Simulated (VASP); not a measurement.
# Ti (I4/mmm) in VASP: further runs

Ti is run at these levels: r2SCAN; tasks: single point.

Program: VASP 6.6.1. These are calculated values, not measurements. Logs are shortened: lines on timing, memory, paths and dates and some standing lists are left out, and cuts for length are marked.

**1. The cell of the first run**

Symmetry: I4/mmm, No. 139, tetragonal system. The conventional cell has a = 2.871 Å, b = 2.871 Å, c = 3.908 Å, α = 90.00°, β = 90.00°, γ = 90.00°. Ti (site symmetry 4/mmm) has 12 Ti at 2.82 to 2.87 Å within 3.7 Å.

**2. Single point, r2SCAN (strain -0.0375 x Voigt [0, 0, 1, 0, 0, 0])**

Input file POSCAR:

```
Ti
1.0
    0.0000000000      2.0300000000      1.9538750000
    2.0300000000      0.0000000000      1.9538750000
    2.0300000000      2.0300000000      0.0000000000
Ti
1
Direct
    0.0000000000      0.0000000000      0.0000000000
```

Input file INCAR.step1:

```
  PREC = Accurate
  ENCUT = 520
  ISMEAR = 0
  SIGMA = 0.15
  LREAL = F
  LASPH = T
  NELM = 80
  NBANDS = 12
  GGA = PE
  ALGO = Normal
  EDIFF = 1E-4
  LWAVE = T
  LCHARG = F
```

Input file INCAR.step2:

```
  PREC = Accurate
  ENCUT = 520
  EDIFF = 1E-6
  ISMEAR = 0
  SIGMA = 0.15
  LREAL = F
  LASPH = T
  NELM = 80
  ALGO = Normal
  ISIF = 2
  LWAVE = F
  LCHARG = F
  METAGGA = R2SCAN
  LMIXTAU = T
  NBANDS = 12
  ISTART = 1
```

Input file KPOINTS:

```
Automatic mesh
0
Gamma
  20 20 20
```

Potentials or basis: VASP PAW PBE potentials, release 64 (Ti_sv).

On the command line:

```sh
$ cat potpaw_PBE.64/Ti_sv/POTCAR > POTCAR
$ cp INCAR.step1 INCAR
$ mpirun -np 1 vasp_std > vasp.out
$ cp INCAR.step2 INCAR
$ mpirun -np 1 vasp_std > vasp.out
```

OUTCAR:

```text
PREC = Accurate
   ENCUT = 520
   EDIFF = 1E-6
   ISMEAR = 0
   LREAL = F
   LASPH = T
   NELM = 80
   ISIF = 2
   METAGGA = R2SCAN
   ISTART = 1

 ion  position               nearest neighbor table
   1  0.000  0.000  0.000-

  LATTYP: Found a body centered tetragonal cell.
 ALAT       =     2.8708535316
 C/A-ratio  =     1.3611805538

  Lattice vectors:

 A1 = (   0.0000000000,  -2.0300000000,  -1.9538750000)
 A2 = (   0.0000000000,   2.0300000000,  -1.9538750000)
 A3 = (   2.0300000000,   0.0000000000,   1.9538750000)

Analysis of symmetry for initial positions (statically):
=====================================================================
 Subroutine PRICEL returns:
 Original cell was already a primitive cell.

 Routine SETGRP: Setting up the symmetry group for a
 body centered tetragonal supercell.

 Subroutine GETGRP returns: Found 16 space group operations
 (whereof 16 operations were pure point group operations)
 out of a pool of 16 trial point group operations.

The static configuration has the point symmetry D_4h.

Analysis of symmetry for dynamics (positions and initial velocities):
=====================================================================
 Subroutine PRICEL returns:
 Original cell was already a primitive cell.

 Routine SETGRP: Setting up the symmetry group for a
 body centered tetragonal supercell.

 Subroutine GETGRP returns: Found 16 space group operations
 (whereof 16 operations were pure point group operations)
 out of a pool of 16 trial point group operations.

The dynamic configuration has the point symmetry D_4h.

 Subroutine INISYM returns: Found 16 space group operations
 (whereof 16 operations are pure point group operations),
 and found     1 'primitive' translations

----------------------------------------------------------------------------------------

                                     Primitive cell

  volume of cell :      16.1034

  direct lattice vectors                    reciprocal lattice vectors
     0.000000000  2.030000000  1.953875000    -0.246305419  0.246305419  0.255901734
     2.030000000  0.000000000  1.953875000     0.246305419 -0.246305419  0.255901734
     2.030000000  2.030000000  0.000000000     0.246305419  0.246305419 -0.255901734

  length of vectors
     2.817539266  2.817539266  2.870853532     0.432224960  0.432224960  0.432224960

  position of ions in fractional coordinates (direct lattice)
     0.000000000  0.000000000  0.000000000

  ion indices of the primitive-cell ions
   primitive index   ion index
                 1           1

----------------------------------------------------------------------------------------

 KPOINTS: Automatic mesh

Automatic generation of k-mesh.
 Grid dimensions read from file:
 generate k-points for:   20   20   20

 Generating k-lattice:

  Cartesian coordinates                     Fractional coordinates (reciprocal lattice)
    -0.012315271  0.012315271  0.012795087     0.050000000  0.000000000  0.000000000
     0.012315271 -0.012315271  0.012795087     0.000000000  0.050000000  0.000000000
     0.012315271  0.012315271 -0.012795087    -0.000000000 -0.000000000  0.050000000

  Length of vectors
     0.021611248  0.021611248  0.021611248

  Shift w.r.t. Gamma in fractional coordinates (k-lattice)
     0.000000000  0.000000000  0.000000000

 Subroutine IBZKPT returns following result:
 ===========================================

 Found    641 irreducible k-points:

 Following reciprocal coordinates:
            Coordinates               Weight
  0.000000  0.000000  0.000000      1.000000
  0.050000  0.000000  0.000000      8.000000
  0.100000 -0.000000  0.000000      8.000000
  0.150000  0.000000  0.000000      8.000000
  0.200000 -0.000000  0.000000      8.000000
  0.250000  0.000000  0.000000      8.000000
[... 16 lines left out ...]
 -0.400000  0.050000  0.000000      8.000000
 -0.350000  0.050000  0.000000      8.000000
 [... further k-points ...]
   k-points           NKPTS =    641   k-points in BZ     NKDIM =    641   number of bands    NBANDS=     12
   number of dos      NEDOS =    301   number of ions     NIONS =      1
   total plane-waves  NPLWV =  13824
   dimension x,y,z NGX =    24 NGY =   24 NGZ =   24
   dimension x,y,z NGXF=    48 NGYF=   48 NGZF=   48
   ions per type =               1
   NGX,Y,Z   is equivalent  to a cutoff of  14.16, 14.16, 13.90 a.u.
   NGXF,Y,Z  is equivalent  to a cutoff of  28.32, 28.32, 27.80 a.u.
 SYSTEM =  unknown system
   PREC   = accura    normal or accurate (medium, high low for compatibility)
   ISTART =      1    job   : 0-new  1-cont  2-samecut
   ICHARG =      0    charge: 1-file 2-atom 10-const
   ISPIN  =      1    spin polarized calculation?
   LNONCOLLINEAR =      F non collinear calculations
   LSORBIT =      F    spin-orbit coupling
   LASPH  =      T    aspherical Exc in radial PAW
   ENCUT  =  520.0 eV  38.22 Ry    6.18 a.u.   5.24  5.24  5.34*2*pi/ulx,y,z
   NELM   =     80;   NELMIN=  2; NELMDL=  0     # of ELM steps
   EDIFF  = 0.1E-05   stopping-criterion for ELM
   LREAL  =      F    real-space projection
   EDIFFG = 0.1E-04   stopping-criterion for IOM
   NSW    =      0    number of steps for IOM
   IBRION =     -1    ionic relax: 0-MD 1-quasi-New 2-CG
   NFREE  =      0    steps in history (QN), initial steepest desc. (CG)
   ISIF   =      2    stress and relaxation
   ISYM   =      2    0-nonsym 1-usesym 2-fastsym
   POTIM  = 0.5000    time-step for ionic-motion
   TEBEG  =    0.0;   TEEND  =   0.0 temperature during run
   PSTRESS=    0.0 pullay stress
   NELECT =      12.0000    total number of electrons
   NUPDOWN=      -1.0000    fix difference up-down
   EMIN   =  10.00;   EMAX   =-10.00  energy-range for DOS
   EFERMI =   0.00;   METHOD = LEGACY
   ISMEAR =     0;   SIGMA  =   0.15  broadening in eV -4-tet -1-fermi 0-gaus
   EFERMI_NEDOS =   21; number of points for ismear=-14 and -15
   IALGO  =     38    algorithm
   IMIX   =      4    mixing-type and parameters
     AMIX     =   0.40;   BMIX     =  1.00
     AMIX_MAG =   1.60;   BMIX_MAG =  1.00
  volume/ion in A,a.u.               =      16.10       108.67
  Fermi-wavevector in a.u.,A,eV,Ry     =   1.484211  2.804752 29.972031  2.202882
  Thomas-Fermi vector in A             =   2.597776
   LORBIT       =      0    0 simple, 1 ext, 2 COOP (PROOUT), +10 PAW based schemes
   METAGGA = R2SCAN    functional components
   LHFCALC =     F    Hartree Fock is set to
   AEXX    =    0.0000 exact exchange contribution
   IVDW    =     0    specifies the selected vdW correction
   LEPSILON=     F    determine dielectric tensor
   LRPA    =     F    only Hartree local field effects (RPA)
 non-spin polarized calculation
 Gauss-broadening in eV      SIGMA  =   0.15
  energy-cutoff  :      520.00
  volume of cell :       16.10
 maximum number of plane-waves:       444
 NGX is ok and might be reduce to    24

 number of electron      11.9999999 magnetization

 Free energy of the ion-electron system (eV)
  ---------------------------------------------------
  ext. energy  EPLUGINS =         0.00000000
  ---------------------------------------------------
  free energy    TOTEN  =       -12.84698220 eV

  energy without entropy =      -12.83019717  energy(sigma->0) =      -12.83858969

 E-fermi :   9.0712     XC(G=0): -12.8040

 val. band max:        9.0710173442   @ k =  -0.2500   0.0500   0.2500
 cond. band min:       9.0718995997   @ k =  -0.3500   0.1000   0.3000
 fundamental gap:      0.0008822556
 Fermi energy:         9.0711587881

 k-point     1 :       0.0000    0.0000    0.0000
  band No.  band energies     occupation
      1     -49.8331      2.00000
      2     -24.5390      2.00000
      3     -24.5390      2.00000
      4     -24.5371      2.00000
      5       2.4414      2.00000
      6      10.0282      0.00000
      7      10.0282      0.00000
      8      10.3398      0.00000
      9      11.9132      0.00000
     10      12.2786      0.00000
     11      25.2876      0.00000
     12      30.1782      0.00000

 k-point     2 :       0.0500    0.0000    0.0000
  band No.  band energies     occupation
      1     -49.8289      2.00000
      2     -24.5611      2.00000
      3     -24.5423      2.00000
      4     -24.5400      2.00000
      5       2.5320      2.00000
      6       9.9970      0.00000
      7      10.0615      0.00000
      8      10.3426      0.00000
      9      11.8933      0.00000
     10      12.2512      0.00000
     11      25.3777      0.00000
     12      29.6386      0.00000

 k-point     3 :       0.1000   -0.0000    0.0000
  band No.  band energies     occupation
      1     -49.8166      2.00000
      2     -24.6269      2.00000
      3     -24.5518      2.00000
      4     -24.5463      2.00000
      5       2.7983      2.00000
      6       9.8665      0.00000
      7      10.1497      0.00000
      8      10.3934      0.00000
      9      11.8484      0.00000
     10      12.1813      0.00000
     11      25.5880      0.00000
     12      28.3144      0.00000
[... 286 lines left out ...]
 k-point    23 :      -0.4000    0.0500    0.0000
  band No.  band energies     occupation
      1     -49.6685      2.00000
      2     -25.3623      2.00000
      3     -24.6601      2.00000
      4     -24.6431      2.00000
      5       6.0950      2.00000
      6       9.3067      0.02640
      7       9.9645      0.00000
      8      10.2466      0.00000
      9      12.9977      0.00000
     10      13.2306      0.00000
     11      19.3162      0.00000
     12      24.8576      0.00000

 k-point    24 :      -0.3500    0.0500    0.0000
  band No.  band energies     occupation
      1     -49.6861      2.00000
      2     -25.2771      2.00000
      3     -24.6442      2.00000
      4     -24.6374      2.00000
      5       5.7898      2.00000
      6       9.0908      0.85324
      7      10.0651      0.00000
      8      10.3093      0.00000
      9      12.6591      0.00000
     10      13.0230      0.00000
     11      20.3649      0.00000
     12      25.2283      0.00000

 [... further k-points ...]

------------------------ aborting loop because EDIFF is reached ----------------------------------------

  FORCE on cell =-STRESS in cart. coord.  units (eV):
  Direction    XX          YY          ZZ          XY          YZ          ZX
  --------------------------------------------------------------------------------------
  -------------------------------------------------------------------------------------
  Total        0.9546005      0.9546005      1.0765872      0.0000000      0.0000000     -0.0000000
  in kB       94.9758954     94.9758954    107.1126974      0.0000000      0.0000000     -0.0000000
  external PRESSURE =      99.0214961 kB  Pullay stress =       0.0000000 kB

 VOLUME and BASIS-vectors are now :
 -----------------------------------------------------------------------------
  energy-cutoff  :      520.00
  volume of cell :       16.10
      direct lattice vectors                 reciprocal lattice vectors
     0.000000000  2.030000000  1.953875000    -0.246305419  0.246305419  0.255901734
     2.030000000  0.000000000  1.953875000     0.246305419 -0.246305419  0.255901734
     2.030000000  2.030000000  0.000000000     0.246305419  0.246305419 -0.255901734

 POSITION                                       TOTAL-FORCE (eV/Angst)
 -----------------------------------------------------------------------------------
      0.00000      0.00000      0.00000        -0.000000      0.000000     -0.000000
 -----------------------------------------------------------------------------------
    total drift:                               -0.000000      0.000000     -0.000000

  FREE ENERGIE OF THE ION-ELECTRON SYSTEM (eV)
  ---------------------------------------------------
  free  energy   TOTEN  =       -12.8469821963 eV

  energy  without entropy=      -12.8301971741  energy(sigma->0) =      -12.83858969
```

Wall time 3.8 min (1 thread of Intel Xeon Platinum 8488C (Sapphire Rapids), shared host); peak memory 0.24 GiB.

What came out:

- Free energy: -12.8470 eV
- Pressure: 9.9 GPa
- Band gap on the k mesh: zero (bands 6 and 7 overlap by 1.54 eV)

Caveat: the cell differs from its parent crystal (strain -0.0375 x Voigt [0, 0, 1, 0, 0, 0]); the cell stands under pressure; the PAW data sets were made with another functional, which shifts forces and pressure a little.

**3. Single point, r2SCAN (strain +0.0375 x Voigt [0, 0, 1, 0, 0, 0])**

Input file POSCAR:

```
Ti
1.0
    0.0000000000      2.0300000000      2.1061250000
    2.0300000000      0.0000000000      2.1061250000
    2.0300000000      2.0300000000      0.0000000000
Ti
1
Direct
    0.0000000000      0.0000000000      0.0000000000
```

Input file INCAR.step1:

```
SYSTEM = Ti
ALGO = Normal ; EDIFF = 1E-4
ENCUT = 520 ; GGA = PE
ISMEAR = 0 ; LASPH = .TRUE.
LCHARG = .FALSE. ; LREAL = .FALSE.
LWAVE = .TRUE. ; NBANDS = 12
NELM = 60 ; PREC = Accurate
SIGMA = 0.15
```

Input file INCAR.step2:

```
SYSTEM = Ti
ALGO = Normal ; EDIFF = 1E-7
ENCUT = 520 ; ISIF = 2
ISMEAR = 0 ; ISTART = 1
LASPH = .TRUE. ; LCHARG = .FALSE.
LMIXTAU = .TRUE. ; LREAL = .FALSE.
LWAVE = .FALSE. ; METAGGA = R2SCAN
NBANDS = 12 ; NELM = 60
PREC = Accurate ; SIGMA = 0.15
```

Input file KPOINTS:

```
k-points
0
G
  20 20 20
  0 0 0
```

Potentials or basis: VASP PAW PBE potentials, release 64 (Ti_sv).

On the command line:

```sh
$ cat potpaw_PBE.64/Ti_sv/POTCAR > POTCAR
$ cp INCAR.step1 INCAR
$ mpirun -np 1 vasp_std > vasp.out
$ cp INCAR.step2 INCAR
$ mpirun -np 1 vasp_std > vasp.out
```

Wall time 4.7 min (1 thread of Intel Xeon Platinum 8488C (Sapphire Rapids), shared host); peak memory 0.24 GiB.

The run converged. Its results:

```yaml
Free_energy: -12.8868 eV
Pressure: 0.4 GPa
Band_gap_on_the_k_mesh: zero (bands 6 and 7 overlap by 1.46 eV)
```

Stress tensor (GPa, compression positive):
```
 0.84  0.00  0.00
 0.00  0.84  0.00
 0.00  0.00 -0.40
```

Levels at points of the mesh, in eV from the Fermi level:
| k point | band 2 | band 3 | band 4 | band 5 | band 6 | band 7 | band 8 | band 9 | band 10 | band 11 |
| --- | --- | --- | --- | --- | --- | --- | --- | --- | --- | --- |
| (0.00, 0.00, 0.00) | -33.85 | -33.84 | -33.84 | -6.47 | 0.81 | 1.11 | 1.11 | 2.63 | 2.97 | 15.81 |
| (0.50, 0.00, 0.00) | -34.54 | -33.95 | -33.92 | -2.70 | 0.46 | 0.78 | 1.10 | 3.77 | 3.90 | 8.60 |
| (0.50, 0.50, 0.00) | -34.49 | -34.06 | -34.06 | -2.65 | -1.70 | 2.33 | 3.91 | 4.06 | 4.06 | 10.60 |
| (0.50, 0.00, 0.50) | -34.50 | -34.13 | -34.07 | -2.65 | -1.80 | 3.07 | 3.88 | 3.96 | 4.19 | 11.25 |

Caveat: the cell differs from its parent crystal (strain +0.0375 x Voigt [0, 0, 1, 0, 0, 0]); the PAW data sets were made with another functional, which shifts forces and pressure a little.

(Continued in part 2 of 2.)
